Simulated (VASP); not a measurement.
Cl: single point with PBE

Crystal: Cl.

```
CELL_PARAMETERS angstrom
0.00000 3.26259 3.26259
3.26259 0.00000 3.26259
3.26259 3.26259 0.00000
ATOMIC_POSITIONS crystal
Cl 0.00000 0.00000 0.00000
Cl 0.25000 0.25000 0.25000
```

This cell differs from its parent crystal: volume scaled by 1.025.

```json
{
 "Program": "VASP 6.6.1",
 "Task": "single point",
 "Functional": "PBE",
 "Potentials or basis": "VASP PAW PBE potentials, release 64 (Cl)",
 "Cutoff": "520 eV",
 "k mesh": "14 × 14 × 14",
 "Occupations": "fermi-dirac, width 0.08 eV",
 "Spin": "no spin polarisation"
}
```

The pressure is -0.4 GPa. The band gap on the k mesh is zero (band 7 reaches -1.24 eV, above the bottom of band 8 at -2.34 eV).

Levels at points of the mesh, in eV from the Fermi level:
```
           k point  band 3  band 4  band 5  band 6  band 7  band 8  band 9  band 10  band 11  band 12
(0.00, 0.00, 0.00)   -2.56   -2.56   -2.56   -0.79   -0.79   -0.79    6.46    10.67    10.67    12.14
(0.50, 0.00, 0.00)   -3.02   -2.94   -2.94   -0.28   -0.28   -0.16    8.78     9.39    10.36    10.36
(0.50, 0.50, 0.00)   -3.35   -3.35   -1.71   -1.71    0.32    0.32    8.35     8.35    12.24    12.24
```

Run time: 32 s on 1 thread of Intel(R) Xeon(R) 6975P-C (Granite Rapids), on a shared host, peak memory 0.23 GiB.
